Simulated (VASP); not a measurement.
# TaBeS3 (Pm-3m) in VASP: single point with PBE+U

Aim: the single point of TaBeS3 with PBE+U.

Program: VASP 6.6.1. These are calculated values, not measurements. Logs are shortened: lines on timing, memory, paths and dates and some standing lists are left out, and cuts for length are marked.

**1. The cell of the first run**

It takes space group Pm-3m (No. 221, cubic). The conventional cell has a = 4.251 Å, b = 4.251 Å, c = 4.251 Å, α = 90.00°, β = 90.00°, γ = 90.00°. Ta (site symmetry m-3m) has 12 S at 3.01 Å and 8 Be at 3.68 Å within 4.0 Å. Be (site symmetry m-3m) has 6 S at 2.13 Å within 2.8 Å. Within 2.8 Å of S (site symmetry 4/mmm) lie 2 Be at 2.13 Å.

**2. Single point, PBE+U, collinear spin**

INCAR

```
SYSTEM = TaBeS3
PREC = Accurate ; ENCUT = 520
EDIFF = 1E-6 ; ISMEAR = -5
SIGMA = 0.1 ; LREAL = .False.
LASPH = .True. ; NELM = 150
ALGO = Normal ; ISIF = 2
LWAVE = .False. ; LCHARG = .False.
ISPIN = 2 ; MAGMOM = 1.1 0 0 0 0
LORBIT = 11 ; LMAXMIX = 4
LDAU = .True. ; LDAUTYPE = 2
LDAUL = 2 -1 -1 ; LDAUU = 3 0 0
LDAUJ = 0 0 0 ; LDAUPRINT = 1
GGA = PE ; NBANDS = 28
```

KPOINTS

```
Automatic mesh
0
Gamma
  10 10 10
  0 0 0
```

POSCAR

```
TaBeS3
1.0
    4.2506109294      0.0000000000      0.0000000000
    0.0000000000      4.2506109294      0.0000000000
    0.0000000000      0.0000000000      4.2506109294
Ta Be S
1 1 3
Direct
    0.0000000000      0.0000000000      0.0000000000
    0.5000000000      0.5000000000      0.5000000000
    0.0000000000      0.5000000000      0.5000000000
    0.5000000000      0.0000000000      0.5000000000
    0.5000000000      0.5000000000      0.0000000000
```

Potentials or basis: VASP PAW PBE potentials, release 64 (Ta_pv, Be, S).

Command:

```bash
$ cat potpaw_PBE.64/Ta_pv/POTCAR potpaw_PBE.64/Be/POTCAR potpaw_PBE.64/S/POTCAR > POTCAR
$ mpirun -np 1 vasp_std > vasp.out
```

OUTCAR:

```text
SYSTEM = TaBeS3
   PREC = Accurate
   ENCUT = 520
   EDIFF = 1E-6
   ISMEAR = -5
   LREAL = .False.
   LASPH = .True.
   NELM = 150
   ISIF = 2
   ISPIN = 2
   LORBIT = 11
   GGA = PE

 ion  position               nearest neighbor table
   1  0.000  0.000  0.000-   3 3.01   4 3.01   5 3.01   3 3.01   4 3.01   3 3.01   5 3.01   3 3.01
                             4 3.01   5 3.01   4 3.01   5 3.01
   2  0.500  0.500  0.500-   3 2.13   4 2.13   5 2.13   5 2.13   4 2.13   3 2.13
   3  0.000  0.500  0.500-   2 2.13   2 2.13   1 3.01   1 3.01   1 3.01   1 3.01
   4  0.500  0.000  0.500-   2 2.13   2 2.13   1 3.01   1 3.01   1 3.01   1 3.01
   5  0.500  0.500  0.000-   2 2.13   2 2.13   1 3.01   1 3.01   1 3.01   1 3.01

  LATTYP: Found a simple cubic cell.
 ALAT       =     4.2506109294

  Lattice vectors:

 A1 = (   4.2506109294,   0.0000000000,   0.0000000000)
 A2 = (   0.0000000000,   4.2506109294,   0.0000000000)
 A3 = (   0.0000000000,   0.0000000000,   4.2506109294)

Analysis of symmetry for initial positions (statically):
=====================================================================
 Subroutine PRICEL returns:
 Original cell was already a primitive cell.

 Routine SETGRP: Setting up the symmetry group for a
 simple cubic supercell.

 Subroutine GETGRP returns: Found 48 space group operations
 (whereof 48 operations were pure point group operations)
 out of a pool of 48 trial point group operations.

The static configuration has the point symmetry O_h .

Analysis of symmetry for dynamics (positions and initial velocities):
=====================================================================
 Subroutine PRICEL returns:
 Original cell was already a primitive cell.

 Routine SETGRP: Setting up the symmetry group for a
 simple cubic supercell.

 Subroutine GETGRP returns: Found 48 space group operations
 (whereof 48 operations were pure point group operations)
 out of a pool of 48 trial point group operations.

The dynamic configuration has the point symmetry O_h .

Analysis of structural, dynamic, and magnetic symmetry:
=====================================================================
 Subroutine PRICEL returns:
 Original cell was already a primitive cell.

 Routine SETGRP: Setting up the symmetry group for a
 simple cubic supercell.

 Subroutine GETGRP returns: Found 48 space group operations
 (whereof 48 operations were pure point group operations)
 out of a pool of 48 trial point group operations.

The overall configuration has the point symmetry O_h .

 Subroutine INISYM returns: Found 48 space group operations
 (whereof 48 operations are pure point group operations),
 and found     1 'primitive' translations

----------------------------------------------------------------------------------------

                                     Primitive cell

  volume of cell :      76.7987

  direct lattice vectors                    reciprocal lattice vectors
     4.250610929  0.000000000  0.000000000     0.235260299  0.000000000  0.000000000
     0.000000000  4.250610929  0.000000000     0.000000000  0.235260299  0.000000000
     0.000000000  0.000000000  4.250610929     0.000000000  0.000000000  0.235260299

  length of vectors
     4.250610929  4.250610929  4.250610929     0.235260299  0.235260299  0.235260299

  position of ions in fractional coordinates (direct lattice)
     0.000000000  0.000000000  0.000000000
     0.500000000  0.500000000  0.500000000
     0.000000000  0.500000000  0.500000000
     0.500000000  0.000000000  0.500000000
     0.500000000  0.500000000  0.000000000

  ion indices of the primitive-cell ions
   primitive index   ion index
                 1           1
                 2           2
                 3           3
                 4           4
                 5           5

----------------------------------------------------------------------------------------

 KPOINTS: Automatic mesh

Automatic generation of k-mesh.
 Grid dimensions read from file:
 generate k-points for:   10   10   10

 Generating k-lattice:

  Cartesian coordinates                     Fractional coordinates (reciprocal lattice)
     0.023526030  0.000000000  0.000000000     0.100000000  0.000000000  0.000000000
     0.000000000  0.023526030  0.000000000     0.000000000  0.100000000  0.000000000
     0.000000000  0.000000000  0.023526030     0.000000000  0.000000000  0.100000000

  Length of vectors
     0.023526030  0.023526030  0.023526030

  Shift w.r.t. Gamma in fractional coordinates (k-lattice)
[... 43 lines left out ...]
   NGXF,Y,Z  is equivalent  to a cutoff of  25.03, 25.03, 25.03 a.u.
 SYSTEM =  TaBeS3
   PREC   = accura    normal or accurate (medium, high low for compatibility)
   ISTART =      0    job   : 0-new  1-cont  2-samecut
   ICHARG =      2    charge: 1-file 2-atom 10-const
   ISPIN  =      2    spin polarized calculation?
   LNONCOLLINEAR =      F non collinear calculations
   LSORBIT =      F    spin-orbit coupling
   LASPH  =      T    aspherical Exc in radial PAW
   ENCUT  =  520.0 eV  38.22 Ry    6.18 a.u.   7.90  7.90  7.90*2*pi/ulx,y,z
   NELM   =    150;   NELMIN=  2; NELMDL= -5     # of ELM steps
   EDIFF  = 0.1E-05   stopping-criterion for ELM
   LREAL  =      F    real-space projection
   EDIFFG = 0.1E-04   stopping-criterion for IOM
   NSW    =      0    number of steps for IOM
   IBRION =     -1    ionic relax: 0-MD 1-quasi-New 2-CG
   NFREE  =      0    steps in history (QN), initial steepest desc. (CG)
   ISIF   =      2    stress and relaxation
   ISYM   =      2    0-nonsym 1-usesym 2-fastsym
   POTIM  = 0.5000    time-step for ionic-motion
   TEBEG  =    0.0;   TEEND  =   0.0 temperature during run
   PSTRESS=    0.0 pullay stress
   NELECT =      31.0000    total number of electrons
   NUPDOWN=      -1.0000    fix difference up-down
   EMIN   =  10.00;   EMAX   =-10.00  energy-range for DOS
   EFERMI =   0.00;   METHOD = LEGACY
   ISMEAR =    -5;   SIGMA  =   0.10  broadening in eV -4-tet -1-fermi 0-gaus
   EFERMI_NEDOS =   21; number of points for ismear=-14 and -15
   IALGO  =     38    algorithm
   IMIX   =      4    mixing-type and parameters
     AMIX     =   0.40;   BMIX     =  1.00
     AMIX_MAG =   1.60;   BMIX_MAG =  1.00
  volume/ion in A,a.u.               =      15.36       103.65
  Fermi-wavevector in a.u.,A,eV,Ry     =   1.209885  2.286351 19.916499  1.463821
  Thomas-Fermi vector in A             =   2.345449
   LORBIT       =     11    0 simple, 1 ext, 2 COOP (PROOUT), +10 PAW based schemes
 LDA+U is selected, type is set to LDAUTYPE =  2
   angular momentum for each species LDAUL =     2   -1   -1
   U (eV)           for each species LDAUU =   3.0  0.0  0.0
   J (eV)           for each species LDAUJ =   0.0  0.0  0.0
   GGA     = PE    functional components
   LHFCALC =     F    Hartree Fock is set to
   AEXX    =    0.0000 exact exchange contribution
   IVDW    =     0    specifies the selected vdW correction
   LEPSILON=     F    determine dielectric tensor
   LRPA    =     F    only Hartree local field effects (RPA)
 spin polarized calculation
 Fermi weights with tetrahedron method with Bloechl corrections
  energy-cutoff  :      520.00
  volume of cell :       76.80
 maximum number of plane-waves:      2103
 NGX is ok and might be reduce to    32

atom =   1  type =  1  l = 2

 onsite density matrix

spin component  1

  0.1943 -0.0000 -0.0000 -0.0000 -0.0000
 -0.0000  0.1943 -0.0000 -0.0000  0.0000
 -0.0000 -0.0000  0.5218  0.0000 -0.0000
 -0.0000 -0.0000  0.0000  0.1943  0.0000
 -0.0000  0.0000 -0.0000  0.0000  0.5218

spin component  2

  0.0922 -0.0000 -0.0000 -0.0000  0.0000
 -0.0000  0.0922 -0.0000 -0.0000  0.0000
 -0.0000 -0.0000  0.0681 -0.0000 -0.0000
 -0.0000 -0.0000 -0.0000  0.0922 -0.0000
  0.0000  0.0000 -0.0000 -0.0000  0.0681

 occupancies and eigenvectors

  o =  0.0681  v =  0.0000  0.0000  0.0000  0.0000  0.0000  0.0000  0.0000 -0.0459 -0.0000 -0.9989      0.0000  0.0000  0.0000  0.0000  0.0000  0.0000  0.0000  0.0000  0.0000  0.0000
  o =  0.0681  v =  0.0000  0.0000  0.0000  0.0000  0.0000  0.0000  0.0000 -0.9989  0.0000  0.0459      0.0000  0.0000  0.0000  0.0000  0.0000  0.0000  0.0000  0.0000  0.0000  0.0000
  o =  0.0922  v =  0.0000  0.0000  0.0000  0.0000  0.0000  1.0000  0.0000  0.0000  0.0000  0.0000      0.0000  0.0000  0.0000  0.0000  0.0000  0.0000  0.0000  0.0000  0.0000  0.0000
  o =  0.0922  v =  0.0000  0.0000  0.0000  0.0000  0.0000  0.0000 -0.9374 -0.0000  0.3483 -0.0000      0.0000  0.0000  0.0000  0.0000  0.0000  0.0000  0.0000  0.0000  0.0000  0.0000
  o =  0.0922  v =  0.0000  0.0000  0.0000  0.0000  0.0000  0.0000  0.3483  0.0000  0.9374  0.0000      0.0000  0.0000  0.0000  0.0000  0.0000  0.0000  0.0000  0.0000  0.0000  0.0000
  o =  0.1943  v =  1.0000  0.0000  0.0000  0.0000  0.0000  0.0000  0.0000  0.0000  0.0000  0.0000      0.0000  0.0000  0.0000  0.0000  0.0000  0.0000  0.0000  0.0000  0.0000  0.0000
  o =  0.1943  v =  0.0000  0.9992  0.0000  0.0392  0.0000  0.0000  0.0000  0.0000  0.0000  0.0000      0.0000  0.0000  0.0000  0.0000  0.0000  0.0000  0.0000  0.0000  0.0000  0.0000
  o =  0.1943  v =  0.0000  0.0392 -0.0000 -0.9992  0.0000  0.0000  0.0000  0.0000  0.0000  0.0000      0.0000  0.0000  0.0000  0.0000  0.0000  0.0000  0.0000  0.0000  0.0000  0.0000
  o =  0.5218  v =  0.0000  0.0000 -0.9971  0.0000 -0.0755  0.0000  0.0000  0.0000  0.0000  0.0000      0.0000  0.0000  0.0000  0.0000  0.0000  0.0000  0.0000  0.0000  0.0000  0.0000
  o =  0.5218  v =  0.0000 -0.0000 -0.0755  0.0000  0.9971  0.0000  0.0000  0.0000  0.0000  0.0000      0.0000  0.0000  0.0000  0.0000  0.0000  0.0000  0.0000  0.0000  0.0000  0.0000

 number of electron      31.0000003 magnetization       1.2650942

 Free energy of the ion-electron system (eV)
  ---------------------------------------------------
  ext. energy  EPLUGINS =         0.00000000
  ---------------------------------------------------
  free energy    TOTEN  =       -24.04855739 eV

  energy without entropy =      -24.04855739  energy(sigma->0) =      -24.04855739

 E-fermi :   6.8912     XC(G=0): -11.1224

 val. band max:        7.0897561796   @ k =   0.5000   0.5000   0.5000
 cond. band min:       6.6526207480   @ k =   0.0000   0.0000   0.0000
 fundamental gap:     -0.4371354315
 Fermi energy:         6.8912007364

 spin component 1

 k-point     1 :       0.0000    0.0000    0.0000
  band No.  band energies     occupation
      1     -29.7896      1.00000
      2     -29.7896      1.00000
      3     -29.7895      1.00000
      4      -8.5909      1.00000
      5      -4.5031      1.00000
      6      -4.5031      1.00000
[... 1433 lines left out ...]
     26      15.5934      0.00000
     27      15.8785      0.00000

 [... further k-points ...]

 [bands above 27 left out]

------------------------ aborting loop because EDIFF is reached ----------------------------------------

  FORCE on cell =-STRESS in cart. coord.  units (eV):
  Direction    XX          YY          ZZ          XY          YZ          ZX
  --------------------------------------------------------------------------------------
  -------------------------------------------------------------------------------------
  Total        1.3150799      1.3150799      1.3150799     -0.0000000     -0.0000000     -0.0000000
  in kB       27.4352337     27.4352337     27.4352337     -0.0000000     -0.0000000     -0.0000000
  external PRESSURE =      27.4352337 kB  Pullay stress =       0.0000000 kB

 VOLUME and BASIS-vectors are now :
 -----------------------------------------------------------------------------
  energy-cutoff  :      520.00
  volume of cell :       76.80
      direct lattice vectors                 reciprocal lattice vectors
     4.250610929  0.000000000  0.000000000     0.235260299  0.000000000  0.000000000
     0.000000000  4.250610929  0.000000000     0.000000000  0.235260299  0.000000000
     0.000000000  0.000000000  4.250610929     0.000000000  0.000000000  0.235260299

 POSITION                                       TOTAL-FORCE (eV/Angst)
 -----------------------------------------------------------------------------------
      0.00000      0.00000      0.00000         0.000000      0.000000      0.000000
      2.12531      2.12531      2.12531         0.000000      0.000000      0.000000
      0.00000      2.12531      2.12531         0.000000      0.000000      0.000000
      2.12531      0.00000      2.12531         0.000000      0.000000      0.000000
      2.12531      2.12531      0.00000         0.000000      0.000000      0.000000
 -----------------------------------------------------------------------------------
    total drift:                                0.000000     -0.000000     -0.000000

  FREE ENERGIE OF THE ION-ELECTRON SYSTEM (eV)
  ---------------------------------------------------
  free  energy   TOTEN  =       -24.0485573879 eV

  energy  without entropy=      -24.0485573879  energy(sigma->0) =      -24.04855739

 total charge

# of ion       s       p       d       tot
------------------------------------------
    1        0.239   6.033   2.010   8.283
    2        0.376   0.719   0.000   1.096
    3        1.368   2.363   0.000   3.730
    4        1.368   2.363   0.000   3.730
    5        1.368   2.363   0.000   3.730
--------------------------------------------------
tot          4.719  13.840   2.010  20.570

 magnetization (x)

# of ion       s       p       d       tot
------------------------------------------
    1        0.058   0.011   1.200   1.270
    2        0.011   0.012   0.000   0.023
    3        0.000  -0.124   0.000  -0.124
    4        0.000  -0.124   0.000  -0.124
    5        0.000  -0.124   0.000  -0.124
--------------------------------------------------
tot          0.071  -0.350   1.200   0.921
```

Run time: 6 min. Hardware: 1 thread of Intel Xeon Platinum 8124M at 3.00GHz (Skylake/Cascade Lake), shared host; peak memory 0.34 GiB.

What came out:

```yaml
Free_energy: -24.0486 eV
Pressure: 2.7 GPa
Net_moment: 1.27 μB per cell
Site_moments: Ta +1.27; Be +0.02; S -0.12 μB
Valence_electrons_inside_the_program's_atomic_spheres: Ta 8.28; Be 1.10; S 3.73
```

Levels at points of the mesh, in eV from the Fermi level:
Spin up:
```csv
k point,band 14,band 15,band 16,band 17,band 18,band 19
"(0.00, 0.00, 0.00)",-1.30,-1.30,-0.35,-0.35,-0.35,-0.24
"(0.50, 0.00, 0.00)",-1.53,-1.53,-0.51,0.00,2.13,3.04
"(0.50, 0.50, 0.00)",-1.03,-0.66,0.08,0.80,2.25,2.98
"(0.50, 0.50, 0.50)",0.20,0.20,0.78,0.78,0.78,0.95
```
Spin down:
```tsv
k point	band 11	band 12	band 13	band 14	band 15	band 16	band 17	band 18	band 19	band 20
(0.00, 0.00, 0.00)	-1.54	-1.54	-0.67	-0.42	-0.42	-0.42	0.69	0.69	0.69	0.71
(0.50, 0.00, 0.00)	-3.44	-3.07	-3.07	-1.39	-1.39	1.00	1.70	3.76	3.78	3.78
(0.50, 0.50, 0.00)	-3.70	-2.91	-2.91	0.00	0.03	1.43	1.83	3.68	3.80	3.80
(0.50, 0.50, 0.50)	-0.58	0.15	0.15	0.72	0.72	0.72	1.81	1.81	1.81	2.34
```

Eigenvalues of the final occupation matrices:
| site | spin | trace | eigenvalues |
| --- | --- | --- | --- |
| site 1 d | 1 | 1.63 | 0.19 0.19 0.19 0.52 0.52 |
| site 1 d | 2 | 0.41 | 0.07 0.07 0.09 0.09 0.09 |

Caveat: spin-orbit coupling is left out, which moves the levels of the heavy elements; tetrahedron occupations give inexact forces and stress in metals.
